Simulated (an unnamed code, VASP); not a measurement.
One calculation of MgSe, two programs

File INCAR:

```
ALGO = Normal
EDIFF = 1E-6
ENCUT = 600
GGA = PE
GGA_COMPAT = False
ISIF = 2
ISMEAR = -1
LASPH = True
LCHARG = True
LELF = True
LREAL = False
LVHAR = True
LWAVE = False
NBANDS = 16
NELM = 120
PREC = Accurate
SIGMA = 0.02
```

The input KPOINTS:

```
k-points
0
Gamma
  7 7 4
```

Contents of POSCAR:

```
MgSe
1.0
    4.2553970103      0.0000000000      0.0000000000
   -2.1276985052      3.6852819141      0.0000000000
    0.0000000000      0.0000000000      6.8654692919
Mg Se
2 2
Direct
    0.6666666667      0.3333333333      0.4981158764
    0.3333333333      0.6666666667      0.9981158764
    0.6666666667      0.3333333333      0.8768841236
    0.3333333333      0.6666666667      0.3768841236
```

Input for the unnamed code:

```yaml
crystal:
  lattice:
    - [4.2553970103, 0.0, 0.0]
    - [-2.1276985052, 3.6852819141, 0.0]
    - [0.0, 0.0, 6.8654692919]
  atoms:
    - { symbol: Mg, position: [0.6666666667, 0.3333333333, 0.4981158764] }
    - { symbol: Mg, position: [0.3333333333, 0.6666666667, 0.9981158764] }
    - { symbol: Se, position: [0.6666666667, 0.3333333333, 0.8768841236] }
    - { symbol: Se, position: [0.3333333333, 0.6666666667, 0.3768841236] }
kpoints:
  mp_grid: { grid: [7, 7, 4] }
  band_path:
    path:
      - [0.0, 0.0, 0.0]
      - [0.5, 0.0, 0.0]
      - [0.3333333333, 0.3333333333, 0.0]
      - [0.0, 0.0, 0.0]
      - [0.0, 0.0, 0.5]
      - [0.5, 0.0, 0.5]
      - [0.3333333333, 0.3333333333, 0.5]
      - [0.0, 0.0, 0.5]
      - [0.5, 0.0, 0.5]
    npoints: 14
scf:
  occupations: { method: fermi_dirac, width: 0.02 }
  algorithm: direct_min
  n_extra_bands: 2
hamiltonian:
  xc: pbe
  pseudopotentials: { kind: all_electron, lapw: { basis_error: 0.0005 } }
output:
  forces: true
  stress: true
  eigenvalues: true
  populations: true
```

Alike in both runs: task single point; functional PBE; k mesh 7 × 7 × 4; occupations fermi-dirac, width 0.02 eV; no spin polarisation.

|  | VASP | unnamed code |
| --- | --- | --- |
| version | VASP 6.6.1 | unnamed code |
| potentials or method | VASP PAW PBE potentials, release 64 (Mg, Se), cutoff 600 eV | all-electron LAPW, scalar-relativistic |

```csv
,VASP,unnamed code,unnamed code less VASP
gap on the k mesh at the Fermi level (eV),2.55,2.56,+0.003
pressure (GPa),0.0,0.0,+0.05
```

The unnamed code ran all-electron here, and VASP with PAW potentials.

How long it took:

- unnamed code: 26 s of wall time on 1 thread of an AMD EPYC 9R05 (Zen 5), started by `dft run input.yaml --threads 1 --pin off --max-ram 3072MiB --backend cpu --events-out ev --progress --plain --runs-dir out`.

Each run was timed once on a host shared with other jobs, which can slow it. A time includes anything else that the run computed. The unnamed code was a development build.
